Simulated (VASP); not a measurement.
Rb3Sn: single point with PBE

The system is Rb3Sn.

```
Sn Rb
1.0
     0.00000    4.65858    4.65858
     4.65858    0.00000    4.65858
     4.65858    4.65858    0.00000
Sn Rb
1 3
Cartesian
  0.0112 0.0341 -0.0035
  4.6360 4.6584 4.6035
  6.9303 6.9425 6.9871
  2.3243 2.3136 2.3258
```

This cell differs from its parent crystal: atoms moved at random.

| Item | Value |
| --- | --- |
| Program | VASP 6.6.1 |
| Task | single point |
| Functional | PBE |
| Potentials or basis | VASP PAW PBE potentials, release 64 (Sn_d, Rb_sv) |
| Cutoff | 520 eV |
| k mesh | 5 × 5 × 5 |
| Occupations | fermi-dirac, width 0.05 eV |
| Spin | no spin polarisation |
| Dipole correction | no |
| Further INCAR settings | ALGO = Fast; EDIFF = 1e-06; NBANDS = 28 |

- Pressure: 0.0 GPa
- Largest force: 0.079 eV/Å
- Band gap on the k mesh: zero (an odd number of electrons rules out a gap without spin polarisation)

Forces on the atoms (eV/Å):
```
Sn  -0.030 -0.047  0.010
Rb  -0.009 -0.025  0.033
Rb   0.051  0.054 -0.026
Rb  -0.012  0.018 -0.018
```

Levels at points of the mesh, in eV from the Fermi level:
```tsv
k point	band 17	band 18	band 19	band 20	band 21	band 22	band 23	band 24	band 25	band 26
(0.00, 0.00, 0.00)	-12.01	-6.03	0.00	0.01	0.02	0.08	1.95	1.95	2.94	2.95
```

Run time: 23 min on 1 thread of Intel Xeon 8259CL (shared host), peak memory 0.55 GiB.

Caveat: the cell differs from its parent crystal (atoms moved at random); spin-orbit coupling is left out, which moves the levels of the heavy elements.
